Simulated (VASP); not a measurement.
# ZrC: single point with PBE

ZrC:

```
Zr C
1.0
     0.00000    2.36500    2.36500
     2.36500    0.00000    2.36500
     2.36500    2.36500    0.00000
Zr C
1 1
Direct
  0.50000 0.50000 0.50000
  0.00000 0.00000 0.00000
```

- Program: VASP 6.6.1
- Task: single point
- Functional: PBE
- Potentials or basis: VASP PAW PBE potentials, release 64 (Zr_sv, C)
- Cutoff: 600 eV
- k mesh: 10 × 10 × 10
- Occupations: gaussian, width 0.015 eV
- Spin: no spin polarisation
- Dipole correction: no
- Further INCAR settings: ALGO = Normal; EDIFF = 1e-06; NBANDS = 15

The pressure is -2.8 GPa and the band gap on the k mesh is zero (bands 8 and 9 overlap by 1.26 eV).

Levels at points of the mesh, in eV from the Fermi level:
| k point | band 4 | band 5 | band 6 | band 7 | band 8 | band 9 | band 10 | band 11 | band 12 | band 13 |
| --- | --- | --- | --- | --- | --- | --- | --- | --- | --- | --- |
| (0.00, 0.00, 0.00) | -25.89 | -11.23 | 0.94 | 0.94 | 0.94 | 1.10 | 1.10 | 1.10 | 2.77 | 2.77 |
| (0.50, 0.00, 0.00) | -25.96 | -8.25 | -5.21 | -2.86 | -2.86 | 4.41 | 4.41 | 5.22 | 6.46 | 9.92 |
| (0.50, 0.50, 0.00) | -26.15 | -10.06 | -2.08 | -1.69 | 0.05 | 0.05 | 4.36 | 5.54 | 5.54 | 7.77 |

It took 39 s on 1 thread of Intel Xeon 8259CL, with other jobs on the host, peak memory 0.14 GiB.
